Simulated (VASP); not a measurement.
# SrErAs3 in VASP: a series of runs, part 2 of 2

VASP 6.6.1. The steps go on from the part before.

**5. Relaxation of cell and atoms, PBE**

Contents of INCAR:

```
SYSTEM = SrErAs3
PREC = Accurate
ENCUT = 500
EDIFF = 1E-7
ISMEAR = 0
SIGMA = 0.1
LREAL = .FALSE.
LASPH = .TRUE.
NELM = 200
ALGO = Normal
ISIF = 3
LWAVE = .FALSE.
LCHARG = .FALSE.
GGA = PE
IBRION = 2
NSW = 90
EDIFFG = -0.04
GGA_COMPAT = .FALSE.
NELMIN = 4
LMAXMIX = 6
```

Contents of KPOINTS:

```
regular mesh
0
G
  6 6 4
  0 0 0
```

Contents of POSCAR:

```
SrErAs3
1.0
    4.7928525300      0.0000000000      0.0000000000
   -2.3964262600      4.1507320400      0.0000000000
    0.0000000000      0.0000000000      6.4050018000
Sr Er As
1 1 3
Direct
    0.0000000000      0.0000000000      0.5000000000
    0.0000000000      0.0000000000      0.0000000000
    0.4958646000      0.0000000000      0.5000000000
    0.0000000000      0.4958646000      0.5000000000
    0.5041354000      0.5041354000      0.5000000000
```

On the command line:

```bash
> cat potpaw_PBE.64/Sr_sv/POTCAR potpaw_PBE.64/Er_3/POTCAR potpaw_PBE.64/As/POTCAR > POTCAR
> mpirun -np 1 vasp_std > vasp.out
```

Wall time 3.2 min (1 thread of Intel Xeon 6975P-C (Granite Rapids), shared host); peak memory 0.29 GiB.

It converged, with:

```yaml
Free_energy: -17.1199 eV
Relaxed_volume: 37.08 Å³/atom
Relaxed_cell: a = 5.866 Å, b = 5.866 Å, c = 6.221 Å, α = 90.00°, β = 90.00°, γ = 120.00°
Space_group_after_relaxing_to_0.1_Å: P6/mmm (No. 191)
Energy_gained_by_relaxing: 1627.4 meV/atom
Ionic_steps: 7
Pressure_after_relaxing: -0.1 GPa
Largest_force_after_relaxing: 0.006 eV/Å
Band_gap_on_the_k_mesh: zero (bands 17 and 18 overlap by 0.90 eV)
```

Forces on the atoms (eV/Å):
```
Sr   0.000  0.000  0.000
Er   0.000  0.000  0.000
As   0.006  0.000  0.000
As  -0.003  0.005  0.000
As  -0.003 -0.005  0.000
```

Stress tensor (GPa, compression positive):
```
-0.12  0.00  0.00
 0.00 -0.12  0.00
 0.00  0.00  0.00
```

Step by step:
| step | energy change (eV) | largest force (eV/Å) | pressure (GPa) | volume (Å³) |
| --- | --- | --- | --- | --- |
| 1 | 0.0000 | 0.5586 | 39.08 | 127.42 |
| 2 | -5.1443 | 0.0027 | -4.86 | 266.27 |
| 3 | -8.1259 | 0.0169 | -0.51 | 190.65 |
| 4 | -8.1275 | 0.0192 | -0.24 | 189.27 |
| 5 | -8.1334 | 0.0137 | -0.18 | 187.71 |
| 6 | -8.1364 | 0.0023 | -0.03 | 184.45 |
| 7 | -8.1370 | 0.0056 | -0.08 | 185.40 |

Final structure:
```cif
data_structure
_symmetry_space_group_name_H-M 'P 1'
_symmetry_Int_Tables_number 1
_cell_length_a 5.8663
_cell_length_b 5.8663
_cell_length_c 6.2209
_cell_angle_alpha 90.000
_cell_angle_beta 90.000
_cell_angle_gamma 120.000
_cell_volume 185.40
loop_
_atom_site_label
_atom_site_type_symbol
_atom_site_fract_x
_atom_site_fract_y
_atom_site_fract_z
_atom_site_occupancy
Sr1 Sr 0.00000 0.00000 0.50000 1
Er1 Er 0.00000 0.00000 0.00000 1
As1 As 0.49985 0.00000 0.50000 1
As2 As 0.00000 0.49985 0.50000 1
As3 As 0.50015 0.50015 0.50000 1
```

Levels at points of the mesh, in eV from the Fermi level:
| k point | band 13 | band 14 | band 15 | band 16 | band 17 | band 18 | band 19 | band 20 | band 21 |
| --- | --- | --- | --- | --- | --- | --- | --- | --- | --- |
| (0.00, 0.00, 0.00) | -2.33 | -2.33 | -1.90 | 0.01 | 0.01 | 0.01 | 0.43 | 0.43 | 0.95 |
| (0.50, 0.00, 0.00) | -1.49 | -1.48 | -1.06 | -0.80 | -0.47 | -0.27 | -0.06 | 0.40 | 1.14 |
| (0.00, 0.00, 0.50) | -2.39 | -2.39 | -0.21 | -0.21 | 0.64 | 1.16 | 1.16 | 1.29 | 1.68 |
| (0.50, 0.00, 0.50) | -1.96 | -1.44 | -0.68 | -0.44 | -0.40 | -0.06 | 0.38 | 0.75 | 1.27 |

Caveat: the volume moved by over 15 % at a fixed basis, so the end points are rough; spin-orbit coupling is left out, which moves the levels of the heavy elements; the 4f electrons are frozen in the core, so they carry no moment and show no levels.

**6. Single point, PBE**

Contents of INCAR:

```
SYSTEM = SrErAs3
PREC = Accurate
ENCUT = 500
EDIFF = 1E-6
ISMEAR = 0
SIGMA = 0.2
LREAL = .False.
LASPH = .True.
NELM = 200
ALGO = Normal
ISIF = 2
LWAVE = .False.
LCHARG = .False.
GGA = PE
NBANDS = 45
GGA_COMPAT = .False.
LMAXMIX = 6
```

Contents of KPOINTS:

```
regular mesh
0
Gamma
  6 6 2
  0 0 0
```

Contents of POSCAR:

```
SrErAs3
1.0
    5.8510787114      0.0000000000      0.0000000000
   -2.9255393557      5.0671828036      0.0000000000
    0.0000000000      0.0000000000     12.3456075501
Sr Er As
2 2 6
Direct
    0.0000000000      0.0000000000      0.2500000000
    0.0000000000      0.0000000000      0.7500000000
    0.0000000000      0.0000000000      0.0000000000
    0.0000000000      0.0000000000      0.5000000000
    0.5000000000      0.0000000000      0.2500000000
    0.5000000000      0.0000000000      0.7500000000
    1.0000000000      0.5000000000      0.2500000000
    1.0000000000      0.5000000000      0.7500000000
    0.5000000000      0.5000000000      0.2500000000
    0.5000000000      0.5000000000      0.7500000000
```

Potentials or basis: VASP PAW PBE potentials, release 64 (Sr_sv, Er_3, As), 4f in core.

On the command line:

```bash
> cat potpaw_PBE.64/Sr_sv/POTCAR potpaw_PBE.64/Er_3/POTCAR potpaw_PBE.64/As/POTCAR > POTCAR
> mpirun -np 1 vasp_std > vasp.out
```

It took 4 min on 1 thread of Intel Xeon 6975P-C (Granite Rapids), shared host; peak memory 0.58 GiB.

Results (log left out):

| Item | Value |
| --- | --- |
| Free energy | -34.2945 eV |
| Pressure | 0.2 GPa |
| Band gap on the k mesh | zero (bands 34 and 35 overlap by 0.87 eV) |

Stress tensor (GPa, compression positive):
```
0.13 0.00 0.00
0.00 0.13 0.00
0.00 0.00 0.35
```

Levels at points of the mesh, in eV from the Fermi level:
```tsv
k point	band 31	band 32	band 33	band 34	band 35	band 36
(0.00, 0.00, 0.00)	-0.22	0.00	0.00	0.03	0.43	0.43
(0.50, 0.00, 0.00)	-0.68	-0.48	-0.44	-0.42	-0.26	-0.07
(0.00, 0.00, 0.50)	0.01	0.01	0.01	0.01	0.39	0.39
(0.50, 0.00, 0.50)	-0.68	-0.68	-0.28	-0.28	-0.14	-0.14
```

Caveat: spin-orbit coupling is left out, which moves the levels of the heavy elements; the 4f electrons are frozen in the core, so they carry no moment and show no levels. Spin polarisation is off, so any magnetic state and its effect on volume and gap are missing.

**7. Relaxation of cell and atoms, PBE**

This run uses another cell than the first one, of 36.86 Å³/atom.

Contents of INCAR:

```
PREC = Accurate
ENCUT = 500
EDIFF = 1E-7
ISMEAR = 0
SIGMA = 0.1
LREAL = False
LASPH = True
NELM = 200
ALGO = Normal
ISIF = 3
LWAVE = False
LCHARG = False
GGA = PE
IBRION = 2
NSW = 100
EDIFFG = -0.01
GGA_COMPAT = False
NELMIN = 4
LMAXMIX = 6
```

Contents of KPOINTS:

```
Automatic mesh
0
Gamma
  6 6 6
```

Contents of POSCAR:

```
SrErAs3
1.0
    5.8541085267      0.0000000000      0.0000000000
   -2.9270542633      5.0698067006      0.0000000000
    0.0000000000      0.0000000000      6.2089998336
Sr Er As
1 1 3
Direct
    0.0000000000      0.0000000000      0.5000000000
    0.0000000000      0.0000000000      0.0000000000
    0.5000000000      0.0000000000      0.5000000000
    0.0000000000      0.5000000000      0.5000000000
    0.5000000000      0.5000000000      0.5000000000
```

On the command line:

```bash
> cat potpaw_PBE.64/Sr_sv/POTCAR potpaw_PBE.64/Er_3/POTCAR potpaw_PBE.64/As/POTCAR > POTCAR
> mpirun -np 1 vasp_std > vasp.out
```

Run time: 3.2 min. Hardware: 1 thread of Intel Xeon 6975P-C (Granite Rapids), shared host; peak memory 0.41 GiB.

Results (log left out):

```
Free energy                           : -17.1228 eV
Relaxed volume                        : 36.84 Å³/atom
Relaxed cell                          : a = 5.860 Å, b = 5.860 Å, c = 6.194 Å, α = 90.00°, β = 90.00°, γ = 120.00°
Space group after relaxing (to 0.1 Å) : P6/mmm (No. 191)
Energy gained by relaxing             : 0.1 meV/atom
Ionic steps                           : 4
Pressure after relaxing               : 0.0 GPa
Band gap on the k mesh                : zero (bands 17 and 18 overlap by 0.94 eV)
```

Step by step:
```tsv
step	energy change (eV)	largest force (eV/Å)	pressure (GPa)	volume (Å³)
1	0.0000	0.0000	0.03	184.28
2	-0.0002	0.0000	-0.06	184.48
3	-0.0002	0.0000	-0.05	184.46
4	-0.0003	0.0000	-0.03	184.19
```

Final structure:
```xyz
5
Lattice="5.8597 0.0000 0.0000 -2.9299 5.0747 0.0000 0.0000 0.0000 6.1943" Properties=species:S:1:pos:R:3 pbc="T T T"
Sr    5.8597    0.0000    3.0972
Er   -2.9299    5.0747    6.1943
As    2.9299    0.0000    3.0972
As   -1.4649    2.5373    3.0972
As    1.4649    2.5373    3.0972
```

Levels at points of the mesh, in eV from the Fermi level:
| k point | band 14 | band 15 | band 16 | band 17 | band 18 | band 19 | band 20 | band 21 |
| --- | --- | --- | --- | --- | --- | --- | --- | --- |
| (0.00, 0.00, 0.00) | -2.31 | -1.86 | 0.02 | 0.02 | 0.05 | 0.46 | 0.46 | 1.00 |
| (0.50, 0.00, 0.00) | -1.45 | -1.04 | -0.78 | -0.45 | -0.23 | -0.04 | 0.43 | 1.19 |
| (0.00, 0.00, 0.50) | -2.36 | -0.18 | -0.18 | 0.70 | 1.21 | 1.21 | 1.36 | 1.74 |
| (0.50, 0.00, 0.50) | -1.42 | -0.65 | -0.41 | -0.38 | -0.04 | 0.43 | 0.79 | 1.30 |

Caveat: spin-orbit coupling is left out, which moves the levels of the heavy elements; the 4f electrons are frozen in the core, so they carry no moment and show no levels.

**8. The runs side by side**

```tsv
task	cell	k mesh	smearing	gap on the mesh (eV)	pressure (GPa)	relaxed volume (Å³/atom)	largest force (eV/Å)
single point	a = 4.793, b = 4.793, c = 6.405 Å, angles 90.0, 90.0, 120.0°, 5 atoms, atomic positions A	6 × 6 × 4	gaussian 0.1 eV	none	39.1	-	0.56
single point	a = 5.851, b = 5.851, c = 6.173 Å, angles 90.0, 90.0, 120.0°, 5 atoms, atomic positions B	6 × 6 × 6	gaussian 0.1 eV	none	0.1	-	-
single point	a = 5.854, b = 5.854, c = 6.209 Å, angles 90.0, 90.0, 120.0°, 5 atoms, atomic positions B	6 × 6 × 4	gaussian 0.1 eV	none	0.1	-	-
relaxation of cell and atoms	relaxed from a = 4.793, b = 4.793, c = 6.405 Å, angles 90.0, 90.0, 120.0°, 5 atoms, atomic positions A	6 × 6 × 4	gaussian 0.1 eV	none	-0.1	37.08	0.01
single point	a = 5.851, b = 5.851, c = 12.346 Å, angles 90.0, 90.0, 120.0°, 10 atoms, atomic positions C	6 × 6 × 2	gaussian 0.2 eV	none	0.2	-	-
relaxation of cell and atoms	relaxed from a = 5.854, b = 5.854, c = 6.209 Å, angles 90.0, 90.0, 120.0°, 5 atoms, atomic positions B	6 × 6 × 6	gaussian 0.1 eV	none	0.0	36.84	-
```

Alike in all rows: level PBE; potentials or basis VASP PAW PBE potentials, release 64 (Sr_sv, Er_3, As), 4f in core; no spin polarisation; cutoff (eV) 500.

Caveats: spin-orbit coupling is left out, which moves the levels of the heavy elements; the 4f electrons are frozen in the core, so they carry no moment and show no levels; the stress differs along the axes, from -2 to 60 GPa (at least some runs); the volume moved by over 15 % at a fixed basis, so the end points are rough (at least some runs).

Absolute energies hang on the potentials; compare differences alone.
